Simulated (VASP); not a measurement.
# Be2Pt (I4_1/amd) in VASP: relaxation of cell and atoms with PBE

Aim: the relaxation of cell and atoms of Be2Pt with PBE.

All numbers are computed with VASP 6.6.1; they aren't measurements. Logs are shortened: lines on timing, memory, paths and dates and some standing lists are left out, and cuts for length are marked.

### 1 The cell of the first run

The structure is tetragonal, space group I4_1/amd (No. 141). The conventional cell has a = 3.057 Å, b = 3.057 Å, c = 14.333 Å, α = 90.00°, β = 90.00°, γ = 90.00°. Within 2.8 Å of Be (site symmetry 2mm) lie 3 Be at 2.10 to 2.14 Å and 4 Pt at 2.41 Å. Pt (site symmetry -4m2) has 12 Be at 2.41 to 2.94 Å and 4 Pt at 3.06 Å within 3.2 Å.

### 2 Relaxation of cell and atoms, PBE

Contents of INCAR:

```
ALGO     = Normal         # electronic algorithm
EDIFF    = 1E-7           # SCF threshold, eV
EDIFFG   = -0.01          # ionic threshold
ENCUT    = 600            # plane-wave cutoff, eV
GGA      = PE             # functional
GGA_COMPAT= False        
IBRION   = 2              # ionic algorithm
ISIF     = 3              # what is computed and relaxed
ISMEAR   = 0              # smearing method
LASPH    = True           # aspherical terms in the spheres
LCHARG   = False          # write CHGCAR
LREAL    = False          # projectors in reciprocal space
LWAVE    = False          # write WAVECAR
NELM     = 120            # most SCF steps
NELMIN   = 4            
NSW      = 100            # ionic steps
PREC     = Accurate       # precision mode
SIGMA    = 0.1            # smearing width, eV
```

Contents of KPOINTS:

```
k-points
0
Gamma
  18 18 18
```

Contents of POSCAR:

```
Be2Pt
1.0
   -1.5285504093      1.5285504093      7.1663395754
    1.5285504093     -1.5285504093      7.1663395754
    1.5285504093      1.5285504093     -7.1663395754
Be Pt
4 2
Direct
    0.4252673224      0.4252673224      0.0000000000
    0.1752673224      0.6752673224      0.5000000000
    0.3247326776      0.8247326776      0.5000000000
    0.5747326776      0.5747326776      0.0000000000
    0.0000000000      0.0000000000      0.0000000000
    0.7500000000      0.2500000000      0.5000000000
```

Potentials or basis: VASP PAW PBE potentials, release 64 (Be, Pt).

Command:

```
> cat potpaw_PBE.64/Be/POTCAR potpaw_PBE.64/Pt/POTCAR > POTCAR
> mpirun -np 1 vasp_std > vasp.out
```

OUTCAR:

```text
EDIFF = 1E-7
   EDIFFG = -0.01
   ENCUT = 600
   GGA = PE
   IBRION = 2
   ISIF = 3
   ISMEAR = 0
   LASPH = True
   LREAL = False
   NELM = 120
   NELMIN = 4
   NSW = 100
   PREC = Accurate

 ion  position               nearest neighbor table
   1  0.425  0.425  0.000-   3 2.10   3 2.10   4 2.14   5 2.41   5 2.41   5 2.41   5 2.41
   2  0.175  0.675  0.500-   4 2.10   4 2.10   3 2.14   6 2.41   6 2.41   6 2.41   6 2.41
   3  0.325  0.825  0.500-   1 2.10   1 2.10   2 2.14   6 2.41   6 2.41   6 2.41   6 2.41
   4  0.575  0.575  0.000-   2 2.10   2 2.10   1 2.14   5 2.41   5 2.41   5 2.41   5 2.41
   5  0.000  0.000  0.000-   4 2.41   4 2.41   1 2.41   4 2.41   1 2.41   1 2.41   4 2.41   1 2.41

   6  0.750  0.250  0.500-   3 2.41   3 2.41   2 2.41   3 2.41   2 2.41   2 2.41   3 2.41   2 2.41

  LATTYP: Found a body centered tetragonal cell.
 ALAT       =     3.0571008186
 C/A-ratio  =     4.6883240041

  Lattice vectors:

 A1 = (  -1.5285504093,   1.5285504093,   7.1663395754)
 A2 = (   1.5285504093,  -1.5285504093,   7.1663395754)
 A3 = (   1.5285504093,   1.5285504093,  -7.1663395754)

Analysis of symmetry for initial positions (statically):
=====================================================================
 Subroutine PRICEL returns:
 Original cell was already a primitive cell.

 Routine SETGRP: Setting up the symmetry group for a
 body centered tetragonal supercell.

 Subroutine GETGRP returns: Found 16 space group operations
 (whereof  8 operations were pure point group operations)
 out of a pool of 16 trial point group operations.

The static configuration has the point symmetry D_2d.
 The point group associated with its full space group is D_4h.

Analysis of symmetry for dynamics (positions and initial velocities):
=====================================================================
 Subroutine PRICEL returns:
 Original cell was already a primitive cell.

 Routine SETGRP: Setting up the symmetry group for a
 body centered tetragonal supercell.

 Subroutine GETGRP returns: Found 16 space group operations
 (whereof  8 operations were pure point group operations)
 out of a pool of 16 trial point group operations.

The dynamic configuration has the point symmetry D_2d.
 The point group associated with its full space group is D_4h.

 Subroutine INISYM returns: Found 16 space group operations
 (whereof  8 operations are pure point group operations),
 and found     1 'primitive' translations

----------------------------------------------------------------------------------------

                                     Primitive cell

  volume of cell :      66.9756
[... 110 lines left out ...]
   EMIN   =  10.00;   EMAX   =-10.00  energy-range for DOS
   EFERMI =   0.00;   METHOD = LEGACY
   ISMEAR =     0;   SIGMA  =   0.10  broadening in eV -4-tet -1-fermi 0-gaus
   EFERMI_NEDOS =   21; number of points for ismear=-14 and -15
   IALGO  =     38    algorithm
   IMIX   =      4    mixing-type and parameters
     AMIX     =   0.40;   BMIX     =  1.00
     AMIX_MAG =   1.60;   BMIX_MAG =  1.00
  volume/ion in A,a.u.               =      11.16        75.33
  Fermi-wavevector in a.u.,A,eV,Ry     =   1.224114  2.313240 20.387720  1.498455
  Thomas-Fermi vector in A             =   2.359200
   LORBIT       =      0    0 simple, 1 ext, 2 COOP (PROOUT), +10 PAW based schemes
   GGA     = PE    functional components
   LHFCALC =     F    Hartree Fock is set to
   AEXX    =    0.0000 exact exchange contribution
   IVDW    =     0    specifies the selected vdW correction
   LEPSILON=     F    determine dielectric tensor
   LRPA    =     F    only Hartree local field effects (RPA)
 conjugate gradient relaxation of ions
 non-spin polarized calculation
 Gauss-broadening in eV      SIGMA  =   0.10
  energy-cutoff  :      600.00
  volume of cell :       66.98
 maximum number of plane-waves:      2280
   NGX = 29   NGY = 29   NGZ = 29

--------------------------------------- Ionic step        1  -------------------------------------------

 number of electron      28.0000002 magnetization

 Free energy of the ion-electron system (eV)
  ---------------------------------------------------
  ext. energy  EPLUGINS =         0.00000000
  ---------------------------------------------------
  free energy    TOTEN  =       -28.56817307 eV

  energy without entropy =      -28.55791076  energy(sigma->0) =      -28.56304191

------------------------ aborting loop because EDIFF is reached ----------------------------------------

  FORCE on cell =-STRESS in cart. coord.  units (eV):
  Direction    XX          YY          ZZ          XY          YZ          ZX
  --------------------------------------------------------------------------------------
  -------------------------------------------------------------------------------------
  Total       -0.1165255     -0.1165255      0.0062070      0.0000000      0.0000000      0.0000000
  in kB       -2.7874975     -2.7874975      0.1484822      0.0000000      0.0000000      0.0000000
  external PRESSURE =      -1.8088376 kB  Pullay stress =       0.0000000 kB
[... 107 lines left out ...]
--------------------------------------- Ionic step        4  -------------------------------------------

 number of electron      28.0000002 magnetization

 Free energy of the ion-electron system (eV)
  ---------------------------------------------------
  ext. energy  EPLUGINS =         0.00000000
  ---------------------------------------------------
  free energy    TOTEN  =       -28.56834181 eV

  energy without entropy =      -28.55812895  energy(sigma->0) =      -28.56323538

 E-fermi :   8.2972     XC(G=0): -11.5849

 val. band max:        8.2915873771   @ k =   0.2778   0.1667   0.1111
 cond. band min:       8.2993625980   @ k =  -0.3333  -0.4444   0.1111
 fundamental gap:      0.0077752209
 Fermi energy:         8.2971751736

 k-point     1 :       0.0000    0.0000    0.0000
  band No.  band energies     occupation
      1      -2.2058      2.00000
      2      -0.8104      2.00000
      3       1.6336      2.00000
      4       2.5783      2.00000
      5       3.0525      2.00000
      6       3.0997      2.00000
[... 481 lines left out ...]
      5       3.3071      2.00000
      6       3.4355      2.00000
[... 10 lines left out ...]
     17      11.5172      0.00000
     18      12.4340      0.00000

 [... further k-points ...]

------------------------ aborting loop because EDIFF is reached ----------------------------------------

  FORCE on cell =-STRESS in cart. coord.  units (eV):
  Direction    XX          YY          ZZ          XY          YZ          ZX
  --------------------------------------------------------------------------------------
  -------------------------------------------------------------------------------------
  Total       -0.0074252     -0.0074252      0.0233554      0.0000000      0.0000000      0.0000000
  in kB       -0.1778402     -0.1778402      0.5593797      0.0000000      0.0000000      0.0000000
  external PRESSURE =       0.0678998 kB  Pullay stress =       0.0000000 kB
[... 21 lines left out ...]
  FREE ENERGIE OF THE ION-ELECTRON SYSTEM (eV)
  ---------------------------------------------------
  free  energy   TOTEN  =       -28.5683418079 eV

  energy  without entropy=      -28.5581289520  energy(sigma->0) =      -28.56323538

 reached required accuracy - stopping structural energy minimisation
```

OSZICAR:

```text
N       E                     dE             d eps       ncg     rms          rms(c)
DAV:   1     0.131560601114E+03    0.13156E+03   -0.14294E+04 17352   0.158E+03
DAV:   2    -0.227832814603E+02   -0.15434E+03   -0.14848E+03 19774   0.289E+02
DAV:   3    -0.313740348334E+02   -0.85908E+01   -0.82612E+01 23588   0.697E+01
[... 30 lines left out ...]
DAV:   3    -0.285683453565E+02    0.92487E-05   -0.30603E-05 18936   0.497E-02    0.104E-02
DAV:   4    -0.285683420651E+02    0.32914E-05   -0.85786E-06 21126   0.180E-02    0.326E-03
DAV:   5    -0.285683419273E+02    0.13781E-06   -0.70081E-07 19704   0.711E-03    0.178E-03
DAV:   6    -0.285683418196E+02    0.10769E-06   -0.44999E-08  9466   0.178E-03    0.223E-04
DAV:   7    -0.285683418079E+02    0.11694E-07   -0.57690E-09  9104   0.749E-04
   4 F= -.28568342E+02 E0= -.28563235E+02  d E =-.288655E-04
```

CONTCAR:

```text
Be2Pt
   1.00000000000000
    -1.5271531367846456    1.5271531367846456    7.1707699830237557
     1.5271531367846456   -1.5271531367846456    7.1707699830237557
     1.5271531367846456    1.5271531367846456   -7.1707699830237557
  Be              Pt
     4     2
Direct
     0.4251627612031735    0.4251627612031735    0.0000000000000000
     0.1751627612031735    0.6751627612031735    0.5000000000000000
     0.3248372387968265    0.8248372387968265    0.5000000000000000
     0.5748372387968265    0.5748372387968265    1.0000000000000000
     0.0000000000000000    0.0000000000000000    0.0000000000000000
     0.7500000000000000    0.2500000000000000    0.5000000000000000

  0.00000000E+00  0.00000000E+00  0.00000000E+00
  0.00000000E+00  0.00000000E+00  0.00000000E+00
  0.00000000E+00  0.00000000E+00  0.00000000E+00
  0.00000000E+00  0.00000000E+00  0.00000000E+00
  0.00000000E+00  0.00000000E+00  0.00000000E+00
  0.00000000E+00  0.00000000E+00  0.00000000E+00
```

It took 36 min on 1 thread of Intel Xeon 6975P-C (Granite Rapids), shared host; peak memory 1.1 GiB.

What came out:

```yaml
Free_energy: -28.5683 eV
Relaxed_volume: 11.15 Å³/atom
Relaxed_cell: a = 7.489 Å, b = 7.489 Å, c = 7.489 Å, α = 156.47°, β = 156.47°, γ = 33.52°
Space_group_after_relaxing_to_0.1_Å: I4_1/amd (No. 141)
Energy_gained_by_relaxing: 0.0 meV/atom
Ionic_steps: 4
Pressure_after_relaxing: 0.0 GPa
Largest_force_after_relaxing: 0.005 eV/Å
Band_gap_on_the_k_mesh: zero (bands 14 and 15 overlap by 2.90 eV)
```

Forces in eV/Å, atoms in the order of the input:
```
Be   0.000  0.000  0.005
Be   0.000  0.000  0.005
Be   0.000  0.000 -0.005
Be   0.000  0.000 -0.005
Pt   0.000  0.000  0.000
Pt   0.000  0.000  0.000
```

The path:
| step | energy change (eV) | largest force (eV/Å) | pressure (GPa) | volume (Å³) |
| --- | --- | --- | --- | --- |
| 1 | 0.0000 | 0.0194 | -0.18 | 66.98 |
| 2 | -0.0001 | 0.0080 | 0.11 | 66.85 |
| 3 | -0.0001 | 0.0087 | 0.09 | 66.86 |
| 4 | -0.0002 | 0.0052 | 0.01 | 66.89 |

Final structure:
```cif
data_structure
_symmetry_space_group_name_H-M 'P 1'
_symmetry_Int_Tables_number 1
_cell_length_a 7.4889
_cell_length_b 7.4889
_cell_length_c 7.4889
_cell_angle_alpha 156.467
_cell_angle_beta 156.467
_cell_angle_gamma 33.523
_cell_volume 66.89
loop_
_atom_site_label
_atom_site_type_symbol
_atom_site_fract_x
_atom_site_fract_y
_atom_site_fract_z
_atom_site_occupancy
Be1 Be 0.42516 0.42516 0.00000 1
Be2 Be 0.17516 0.67516 0.50000 1
Be3 Be 0.32484 0.82484 0.50000 1
Be4 Be 0.57484 0.57484 0.00000 1
Pt1 Pt 0.00000 0.00000 0.00000 1
Pt2 Pt 0.75000 0.25000 0.50000 1
```

Caveat: spin-orbit coupling is left out, which moves the levels of the heavy elements.
